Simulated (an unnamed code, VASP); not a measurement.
# TaN in VASP and in the unnamed code

File INCAR:

```
  ALGO = Fast
  EDIFF = 1E-7
  ENCUT = 520
  GGA = PE
  ISIF = 2
  ISMEAR = 0
  LASPH = True
  LCHARG = False
  LREAL = False
  LWAVE = False
  NBANDS = 24
  NELM = 80
  PREC = Accurate
  SIGMA = 0.15
```

The input KPOINTS:

```
k-points
0
Gamma
  15 15 8
```

Contents of POSCAR:

```
TaN
1.0
    2.9168996769      0.0000000000      0.0000000000
   -1.4584498385      2.5261092205      0.0000000000
    0.0000000000      0.0000000000      5.9142266377
Ta N
2 2
Direct
   -0.0811143908     -0.0593798553      0.0000000000
    0.0811143908      0.0593798553      0.5000000000
    0.3333333333      0.6666666667      0.2500000000
    0.6666666667      0.3333333333      0.7500000000
```

Input for the unnamed code:

```yaml
crystal:
  lattice:
    - [2.9168996769, 0.0, 0.0]
    - [-1.4584498385, 2.5261092205, 0.0]
    - [0.0, 0.0, 5.9142266377]
  atoms:
    - { symbol: Ta, position: [-0.0811143908, -0.0593798553, 0.0] }
    - { symbol: Ta, position: [0.0811143908, 0.0593798553, 0.5] }
    - { symbol: "N", position: [0.3333333333, 0.6666666667, 0.25] }
    - { symbol: "N", position: [0.6666666667, 0.3333333333, 0.75] }
basis:
  ecutwfc: 520.0
kpoints:
  mp_grid: { grid: [15, 15, 8] }
hamiltonian:
  xc: pbe
  pseudopotentials: { kind: paw, paw: { folder: soft_1 } }
scf:
  occupations: { method: gaussian, width: 0.15 }
output:
  forces: true
  stress: true
  eigenvalues: true
```

Change from the starting cell: mode 4 frozen in at -0.150 Å and mode 5 at -0.150 Å (largest displacements).

Alike in both runs: task single point; functional PBE; k mesh 15 × 15 × 8; occupations gaussian, width 0.15 eV; no spin polarisation.

|  | VASP | unnamed code |
| --- | --- | --- |
| version | VASP 6.6.1 | unnamed code |
| potentials or method | VASP PAW PBE potentials, release 64 (Ta_pv, N) | scalar-relativistic, plane waves, PAW |
| plane-wave cutoff (eV) | 520 | 520 |
| valence electrons in the cell | 32 | 36 |

```tsv
	VASP	unnamed code	unnamed code less VASP
gap on the k mesh at the Fermi level (eV)	none	none	-
pressure (GPa)	7.4	6.6	-0.83
traceless stress, the component that is largest in VASP (GPa)	3.70	3.58	-0.121
rms of the force components (eV/Å)	1.056	1.049	-0.0071
```

Atom by atom the forces differ by 0.007 eV/Å (rms over components). A gap of «none» marks a metal or a gap that the smearing closes. With one functional, cell and mesh, what is left measures potentials, basis and numerics. VASP's potentials hold 32 valence electrons a cell and the unnamed code's 36, so a difference there can come from the potentials and not from the codes.

Spin-orbit coupling is off throughout.

Time and hardware:

- unnamed code: 52 s of wall time on 2 threads of an Arm Neoverse N1, started by `dft run input.yaml --threads 2 --pin off --max-ram 4096MiB --backend cpu --events-out ev --progress --plain --runs-dir out`.

Each time is that of a single run on a host shared with other jobs, which can slow it. A time includes anything else that the run computed. The unnamed code was a development build.
